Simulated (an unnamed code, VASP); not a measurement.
## SiB2: VASP beside the unnamed code

File INCAR:

```
SYSTEM = SiB2
  ALGO = Normal
  EDIFF = 1E-6
  EDIFFG = -0.04
  ENCUT = 600
  GGA = PE
  IBRION = 2
  ISIF = 3
  ISMEAR = 0
  LASPH = .TRUE.
  LCHARG = .FALSE.
  LREAL = .FALSE.
  LWAVE = .FALSE.
  NELM = 60
  NSW = 90
  PREC = Accurate
  SIGMA = 0.1
```

KPOINTS

```
k-points
0
G
  6 6 4
  0 0 0
```

POSCAR

```
SiB2
1.0
    4.3862493400      0.0000000000      0.0000000000
   -2.1931246700      3.7986033600      0.0000000000
    0.0000000000      0.0000000000      4.0698756700
Si B
2 4
Direct
    0.6666666700      0.3333333300      0.5000000000
    0.3333333300      0.6666666700      0.5000000000
    0.3396250200      0.3396250200      0.0000000000
    0.0000000000      0.6603749800      0.0000000000
    0.6603749800      0.0000000000      0.0000000000
    0.0000000000      0.0000000000      0.5000000000
```

Input for the unnamed code:

```yaml
crystal:
  lattice:
    - [4.38624934, 0.0, 0.0]
    - [-2.19312467, 3.79860336, 0.0]
    - [0.0, 0.0, 4.06987567]
  atoms:
    - { symbol: Si, position: [0.66666667, 0.33333333, 0.5] }
    - { symbol: Si, position: [0.33333333, 0.66666667, 0.5] }
    - { symbol: B, position: [0.33962502, 0.33962502, 0.0] }
    - { symbol: B, position: [0.0, 0.66037498, 0.0] }
    - { symbol: B, position: [0.66037498, 0.0, 0.0] }
    - { symbol: B, position: [0.0, 0.0, 0.5] }
basis:
  ecutwfc: 420
kpoints:
  mp_grid: { grid: [6, 6, 4] }
hamiltonian:
  xc: pbe
scf:
  occupations: { method: gaussian, width: 0.1 }
  lower_state_search: "off"
output:
  forces: true
  stress: true
  eigenvalues: true
relax:
  adjacent_minimum: "off"
  f_tol: 0.04
  max_steps: 70
  cell: { stress_tol: 0.4 }
```

Change from the starting cell: species swapped into the Mg2Cd type (P-62m, No. 189).

Alike in both runs: task relaxation of cell and atoms; functional PBE; k mesh 6 × 6 × 4; occupations gaussian, width 0.1 eV; no spin polarisation.

```csv
,VASP,unnamed code
version,VASP 6.6.1,unnamed code
potentials or method,"VASP PAW PBE potentials, release 64 (Si, B), cutoff 600 eV","scalar-relativistic, plane waves, PAW"
valence electrons in the cell,20,20
```

```tsv
	VASP	unnamed code	unnamed code less VASP
gap on the k mesh at the Fermi level, each at its own relaxed structure (eV)	none	none	-
relaxed volume (Å³/atom)	9.27	9.29	+0.022
relaxed length of the cell vector where the two differ most in proportion (Å)	4.796	4.801	+0.0045
```

A gap of «none» marks a metal or a gap that the smearing closes.

The k mesh is coarse, so the values compare programs but aren't converged. Noted on VASP's run: the volume moved by over 15 %; too few bands were computed for a metal, which touches its energy and stress.

Time and hardware:

|  | VASP | unnamed code |
| --- | --- | --- |
| wall time | not given | 46 s |
| run on | 1 core | 1 thread |
| processor | Intel Xeon Platinum 8259CL (Skylake/Cascade Lake) | Arm Neoverse V2 |
| launch command | `mpirun -np 1 vasp_std > vasp.out` | `dft run input.yaml --threads 1 --pin off --max-ram 2560MiB --backend cpu --events-out ev --progress --plain --runs-dir out` |

Each time is that of a single run on a shared host, so it is rough. The unnamed code's time covers its whole relaxation, of 20 steps. The unnamed code was a development build. These times show the scale of the cost.
